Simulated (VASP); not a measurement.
# PrBe3Si (P6_3mc) in VASP: single point with PBE

Aim: the single point of PrBe3Si with PBE.

Everything below comes from runs of VASP 6.6.1. Logs are shortened: lines on timing, memory, paths and dates and some standing lists are left out, and cuts for length are marked.

**1. The cell of the first run**

The typed cell holds 10 atoms: a = 5.007 Å, b = 5.007 Å, c = 7.349 Å, α = 90.00°, β = 90.00°, γ = 120.00°.

**2. Single point, PBE**

Input file INCAR:

```
SYSTEM = PrBe3Si
PREC = Accurate
ENCUT = 600
EDIFF = 1E-6
ISMEAR = 0
SIGMA = 0.2
LREAL = .FALSE.
LASPH = .TRUE.
NELM = 200
ALGO = Normal
ISIF = 2
LWAVE = .FALSE.
LCHARG = .TRUE.
GGA = PE
LELF = .TRUE.
LVHAR = .TRUE.
NBANDS = 34
GGA_COMPAT = .FALSE.
LMAXMIX = 6
```

Input file KPOINTS:

```
regular mesh
0
G
  3 3 3
  0 0 0
```

Input file POSCAR:

```
PrBe3Si
1.0
    5.0066013777      0.0000000000      0.0000000000
   -2.5033006889      4.3358439798      0.0000000000
    0.0000000000      0.0000000000      7.3491455293
Pr Be Si
2 6 2
Direct
    0.0000000000      0.0000000000      0.2752788368
    0.0000000000      0.0000000000      0.7752788368
    0.4999557890      0.5000698372      0.5252959922
    0.4999301628      0.9998859518      0.5252959922
    0.0001140482      0.5000442110      0.5252959922
    0.5000442110      0.4999301628      0.0252959922
    0.5000698372      0.0001140482      0.0252959922
    0.9998859518      0.4999557890      0.0252959922
    0.3333333333      0.6666666667      0.7753493265
    0.6666666667      0.3333333333      0.2753493265
```

Potentials or basis: VASP PAW PBE potentials, release 64 (Pr, Be, Si).

On the command line:

```bash
cat potpaw_PBE.64/Pr/POTCAR potpaw_PBE.64/Be/POTCAR potpaw_PBE.64/Si/POTCAR > POTCAR
mpirun -np 1 vasp_std > vasp.out
```

OUTCAR:

```text
SYSTEM = PrBe3Si
   PREC = Accurate
   ENCUT = 600
   EDIFF = 1E-6
   ISMEAR = 0
   LREAL = .FALSE.
   LASPH = .TRUE.
   NELM = 200
   ISIF = 2
   GGA = PE

 ion  position               nearest neighbor table
   1  0.000  0.000  0.275-  10 2.89  10 2.89  10 2.89
   2  0.000  0.000  0.775-   9 2.89   9 2.89   9 2.89
   3  0.500  0.500  0.525-  10 2.34   9 2.34
   4  0.500  1.000  0.525-  10 2.34   9 2.34
   5  0.000  0.500  0.525-  10 2.34   9 2.34
   6  0.500  0.500  0.025-   9 2.34  10 2.34
   7  0.500  0.000  0.025-   9 2.34  10 2.34
   8  1.000  0.500  0.025-   9 2.34  10 2.34
   9  0.333  0.667  0.775-   8 2.34   7 2.34   6 2.34   5 2.34   4 2.34   3 2.34   2 2.89   2 2.89
                             2 2.89
  10  0.667  0.333  0.275-   5 2.34   4 2.34   3 2.34   8 2.34   7 2.34   6 2.34   1 2.89   1 2.89
                             1 2.89

  LATTYP: Found a hexagonal cell.
 ALAT       =     5.0066013777
 C/A-ratio  =     1.4678910852

  Lattice vectors:

 A1 = (   5.0066013777,   0.0000000000,   0.0000000000)
 A2 = (  -2.5033006889,   4.3358439798,   0.0000000000)
 A3 = (   0.0000000000,   0.0000000000,   7.3491455293)

Analysis of symmetry for initial positions (statically):
=====================================================================
 Subroutine PRICEL returns:
 Original cell was already a primitive cell.

 Routine SETGRP: Setting up the symmetry group for a
 hexagonal supercell.

 Subroutine GETGRP returns: Found  6 space group operations
 (whereof  3 operations were pure point group operations)
 out of a pool of 24 trial point group operations.

The static configuration has the point symmetry C_3 .
 The point group associated with its full space group is C_6 .

Analysis of symmetry for dynamics (positions and initial velocities):
=====================================================================
 Subroutine PRICEL returns:
 Original cell was already a primitive cell.

 Routine SETGRP: Setting up the symmetry group for a
 hexagonal supercell.

 Subroutine GETGRP returns: Found  6 space group operations
 (whereof  3 operations were pure point group operations)
 out of a pool of 24 trial point group operations.

The dynamic configuration has the point symmetry C_3 .
 The point group associated with its full space group is C_6 .

 Subroutine INISYM returns: Found  6 space group operations
 (whereof  3 operations are pure point group operations),
 and found     1 'primitive' translations

----------------------------------------------------------------------------------------

                                     Primitive cell

  volume of cell :     159.5341

  direct lattice vectors                    reciprocal lattice vectors
     5.006601378  0.000000000  0.000000000     0.199736293  0.115317803  0.000000000
    -2.503300689  4.335843980  0.000000000     0.000000000  0.230635605  0.000000000
     0.000000000  0.000000000  7.349145529     0.000000000  0.000000000  0.136070241

  length of vectors
     5.006601378  5.006601378  7.349145529     0.230635605  0.230635605  0.136070241

  position of ions in fractional coordinates (direct lattice)
     0.000000000  0.000000000  0.275278837
     0.000000000  0.000000000  0.775278837
     0.499955789  0.500069837  0.525295992
     0.499930163  0.999885952  0.525295992
     0.000114048  0.500044211  0.525295992
     0.500044211  0.499930163  0.025295992
     0.500069837  0.000114048  0.025295992
     0.999885952  0.499955789  0.025295992
     0.333333333  0.666666667  0.775349326
     0.666666667  0.333333333  0.275349326

  ion indices of the primitive-cell ions
   primitive index   ion index
                 1           1
                 2           2
                 3           3
                 4           4
                 5           5
                 6           6
                 7           7
                 8           8
                 9           9
                10          10

----------------------------------------------------------------------------------------

 KPOINTS: regular mesh

Automatic generation of k-mesh.
 Grid dimensions read from file:
 generate k-points for:    3    3    3

 Generating k-lattice:

  Cartesian coordinates                     Fractional coordinates (reciprocal lattice)
     0.066578764  0.038439268  0.000000000     0.333333333  0.000000000  0.000000000
     0.000000000  0.076878535  0.000000000     0.000000000  0.333333333  0.000000000
     0.000000000  0.000000000  0.045356747     0.000000000  0.000000000  0.333333333

  Length of vectors
     0.076878535  0.076878535  0.045356747

  Shift w.r.t. Gamma in fractional coordinates (k-lattice)
     0.000000000  0.000000000  0.000000000

 Subroutine IBZKPT returns following result:
 ===========================================

 Found      6 irreducible k-points:

 Following reciprocal coordinates:
            Coordinates               Weight
  0.000000  0.000000  0.000000      1.000000
  0.333333 -0.000000  0.000000      6.000000
  0.333333  0.333333  0.000000      2.000000
  0.000000  0.000000  0.333333      2.000000
  0.333333 -0.000000  0.333333     12.000000
  0.333333  0.333333  0.333333      4.000000
   k-points           NKPTS =      6   k-points in BZ     NKDIM =      6   number of bands    NBANDS=     34
   number of dos      NEDOS =    301   number of ions     NIONS =     10
   total plane-waves  NPLWV =  96000
   dimension x,y,z NGX =    40 NGY =   40 NGZ =   60
   dimension x,y,z NGXF=    80 NGYF=   80 NGZF=  120
   ions per type =               2   6   2
   NGX,Y,Z   is equivalent  to a cutoff of  13.28, 13.28, 13.57 a.u.
   NGXF,Y,Z  is equivalent  to a cutoff of  26.56, 26.56, 27.15 a.u.
 SYSTEM =  PrBe3Si
   PREC   = accura    normal or accurate (medium, high low for compatibility)
   ISTART =      0    job   : 0-new  1-cont  2-samecut
   ICHARG =      2    charge: 1-file 2-atom 10-const
   ISPIN  =      1    spin polarized calculation?
   LNONCOLLINEAR =      F non collinear calculations
   LSORBIT =      F    spin-orbit coupling
   LASPH  =      T    aspherical Exc in radial PAW
   ENCUT  =  600.0 eV  44.10 Ry    6.64 a.u.  10.00 10.00 14.68*2*pi/ulx,y,z
   NELM   =    200;   NELMIN=  2; NELMDL= -5     # of ELM steps
   EDIFF  = 0.1E-05   stopping-criterion for ELM
   LREAL  =      F    real-space projection
   EDIFFG = 0.1E-04   stopping-criterion for IOM
   NSW    =      0    number of steps for IOM
   IBRION =     -1    ionic relax: 0-MD 1-quasi-New 2-CG
   NFREE  =      0    steps in history (QN), initial steepest desc. (CG)
   ISIF   =      2    stress and relaxation
   ISYM   =      2    0-nonsym 1-usesym 2-fastsym
   POTIM  = 0.5000    time-step for ionic-motion
   TEBEG  =    0.0;   TEEND  =   0.0 temperature during run
   PSTRESS=    0.0 pullay stress
   NELECT =      46.0000    total number of electrons
   NUPDOWN=      -1.0000    fix difference up-down
   EMIN   =  10.00;   EMAX   =-10.00  energy-range for DOS
   EFERMI =   0.00;   METHOD = LEGACY
   ISMEAR =     0;   SIGMA  =   0.20  broadening in eV -4-tet -1-fermi 0-gaus
   EFERMI_NEDOS =   21; number of points for ismear=-14 and -15
   IALGO  =     38    algorithm
   IMIX   =      4    mixing-type and parameters
     AMIX     =   0.40;   BMIX     =  1.00
     AMIX_MAG =   1.60;   BMIX_MAG =  1.00
  volume/ion in A,a.u.               =      15.95       107.66
  Fermi-wavevector in a.u.,A,eV,Ry     =   1.081541  2.043816 15.915152  1.169731
  Thomas-Fermi vector in A             =   2.217560
   LORBIT       =      0    0 simple, 1 ext, 2 COOP (PROOUT), +10 PAW based schemes
   GGA     = PE    functional components
   LHFCALC =     F    Hartree Fock is set to
   AEXX    =    0.0000 exact exchange contribution
   IVDW    =     0    specifies the selected vdW correction
   LEPSILON=     F    determine dielectric tensor
   LRPA    =     F    only Hartree local field effects (RPA)
 non-spin polarized calculation
 Gauss-broadening in eV      SIGMA  =   0.20
  energy-cutoff  :      600.00
  volume of cell :      159.53
 maximum number of plane-waves:      5340
 NGX is ok and might be reduce to    40
   NGX = 19   NGY = 19   NGZ = 29

 number of electron      45.9999999 magnetization

 Free energy of the ion-electron system (eV)
  ---------------------------------------------------
  ext. energy  EPLUGINS =         0.00000000
  ---------------------------------------------------
  free energy    TOTEN  =       -43.50840771 eV

  energy without entropy =      -43.05704696  energy(sigma->0) =      -43.28272733

 E-fermi :   5.5829     XC(G=0): -10.0856

 val. band max:        5.5304795929   @ k =   0.3333  -0.0000   0.0000
 cond. band min:       5.5976402833   @ k =   0.3333   0.3333   0.0000
 fundamental gap:      0.0671606905
 Fermi energy:         5.5828729084

 k-point     1 :       0.0000    0.0000    0.0000
  band No.  band energies     occupation
      1     -29.7747      2.00000
      2     -29.7240      2.00000
      3     -12.0744      2.00000
      4     -11.8982      2.00000
      5     -11.8982      2.00000
      6     -11.8001      2.00000
[... 26 lines left out ...]
     33       5.9225      0.01633
     34       5.9225      0.01633

 k-point     2 :       0.3333   -0.0000    0.0000
  band No.  band energies     occupation
      1     -29.7727      2.00000
      2     -29.7220      2.00000
      3     -12.0629      2.00000
      4     -11.9970      2.00000
      5     -11.9165      2.00000
      6     -11.8893      2.00000
[... 26 lines left out ...]
     33       5.9732      0.00578
     34       6.0997      0.00026

 k-point     3 :       0.3333    0.3333    0.0000
  band No.  band energies     occupation
      1     -29.7717      2.00000
      2     -29.7210      2.00000
      3     -12.0572      2.00000
      4     -11.9910      2.00000
      5     -11.9910      2.00000
      6     -11.8753      2.00000
[... 26 lines left out ...]
     33       6.0222      0.00189
     34       6.0269      0.00169

 k-point     4 :       0.0000    0.0000    0.3333
  band No.  band energies     occupation
      1     -29.7621      2.00000
      2     -29.7368      2.00000
      3     -11.9160      2.00000
      4     -11.8740      2.00000
      5     -11.8740      2.00000
      6     -11.8250      2.00000
[... 26 lines left out ...]
     33       5.9582      0.00796
     34       5.9591      0.00780

 k-point     5 :       0.3333   -0.0000    0.3333
  band No.  band energies     occupation
      1     -29.7601      2.00000
      2     -29.7347      2.00000
      3     -11.9705      2.00000
      4     -11.9174      2.00000
      5     -11.9044      2.00000
      6     -11.8924      2.00000
[... 26 lines left out ...]
     33       6.0327      0.00147
     34       6.0547      0.00085

 k-point     6 :       0.3333    0.3333    0.3333
  band No.  band energies     occupation
      1     -29.7591      2.00000
      2     -29.7337      2.00000
      3     -11.9693      2.00000
      4     -11.9693      2.00000
      5     -11.8998      2.00000
      6     -11.8979      2.00000
[... 26 lines left out ...]
     33       5.9778      0.00522
     34       5.9801      0.00497

------------------------ aborting loop because EDIFF is reached ----------------------------------------

  FORCE on cell =-STRESS in cart. coord.  units (eV):
  Direction    XX          YY          ZZ          XY          YZ          ZX
  --------------------------------------------------------------------------------------
  -------------------------------------------------------------------------------------
  Total       -5.0530230     -5.0530230     -4.0939611     -0.0000000      0.0000000      0.0000000
  in kB      -50.7467631    -50.7467631    -41.1150460     -0.0000002      0.0000000      0.0000000
  external PRESSURE =     -47.5361907 kB  Pullay stress =       0.0000000 kB

 VOLUME and BASIS-vectors are now :
 -----------------------------------------------------------------------------
  energy-cutoff  :      600.00
  volume of cell :      159.53
      direct lattice vectors                 reciprocal lattice vectors
     5.006601378  0.000000000  0.000000000     0.199736293  0.115317803  0.000000000
    -2.503300689  4.335843980  0.000000000     0.000000000  0.230635605  0.000000000
     0.000000000  0.000000000  7.349145529     0.000000000  0.000000000  0.136070241

 POSITION                                       TOTAL-FORCE (eV/Angst)
 -----------------------------------------------------------------------------------
      0.00000      0.00000      2.02306         0.000000      0.000000      0.001105
      0.00000      0.00000      5.69764         0.000000     -0.000000      0.001105
      1.25125      2.16822      3.86048         0.000743     -0.000733     -0.000445
     -0.00006      4.33535      3.86048         0.000263      0.001010     -0.000445
     -1.25119      2.16811      3.86048        -0.001006     -0.000277     -0.000445
      1.25205      2.16762      0.18590        -0.000743      0.000733     -0.000445
      2.50336      0.00049      0.18590        -0.000263     -0.001010     -0.000445
      3.75449      2.16773      0.18590         0.001006      0.000277     -0.000445
     -0.00000      2.89056      5.69816         0.000000      0.000000      0.000231
      2.50330      1.44528      2.02358         0.000000      0.000000      0.000231
 -----------------------------------------------------------------------------------
    total drift:                                0.000000      0.000000     -0.000251

  FREE ENERGIE OF THE ION-ELECTRON SYSTEM (eV)
  ---------------------------------------------------
  free  energy   TOTEN  =       -43.5084077137 eV

  energy  without entropy=      -43.0570469556  energy(sigma->0) =      -43.28272733
```

Run time: 3.5 min. Hardware: 1 thread of Intel Xeon 8259CL, shared host; peak memory 0.32 GiB.

What came out:

- Free energy: -43.5084 eV
- Pressure: -4.8 GPa
- Band gap on the k mesh: zero (band 23 reaches 5.68 eV, above the bottom of band 24 at 5.47 eV)

Caveat: the k points lie up to 0.48 Å⁻¹ apart; spin-orbit coupling is left out, which moves the levels of the heavy elements; without U or exact exchange the f levels are misplaced, which can close gaps and shift moments and volumes. Spin polarisation is off, so any magnetic state and its effect on volume and gap are missing.
